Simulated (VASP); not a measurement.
A run of VASP 6.6.1 is set up as follows.

Contents of INCAR:

```
ALGO = Normal ; EDIFF = 1E-6
ENCUT = 500 ; GGA = PS
GGA_COMPAT = False ; ISIF = 2
ISMEAR = 0 ; LASPH = True
LCHARG = False ; LREAL = False
LWAVE = False ; NBANDS = 23
NELM = 120 ; PREC = Accurate
SIGMA = 0.05
```

The input KPOINTS:

```
k-points
0
Gamma
  4 4 4
```

POSCAR

```
SiPb2
1.0
    0.0000000000      3.5054023050      3.5054023050
    3.5054023050      0.0000000000      3.5054023050
    3.5054023050      3.5054023050      0.0000000000
Si Pb
1 2
Direct
    0.0000000000      0.0000000000      0.0000000000
    0.2500000000      0.2500000000      0.2500000000
    0.7500000000      0.7500000000      0.7500000000
```

Potentials or basis: VASP PAW PBE potentials, release 64 (Si, Pb_d).

Command:

```sh
$ cat potpaw_PBE.64/Si/POTCAR potpaw_PBE.64/Pb_d/POTCAR > POTCAR
$ mpirun -np 1 vasp_std > vasp.out
```

(1) What does it give for the band gap on the k mesh?

(2) What does it give for the pressure?

Answers

(1) zero (bands 16 and 17 overlap by 0.76 eV).

(2) 0.4 GPa.

Caveat: the k points lie up to 0.39 Å⁻¹ apart, too coarse for converged energies and pressures of a metal; the PAW data sets were made with another functional, which shifts forces and pressure a little; spin-orbit coupling is left out, which moves the levels of the heavy elements.

Timing: the PBEsol single point behind this (3 atoms in its input) took 14 s of wall time on one MPI rank of Intel Xeon 8481C. The host was shared, so the time is rough.
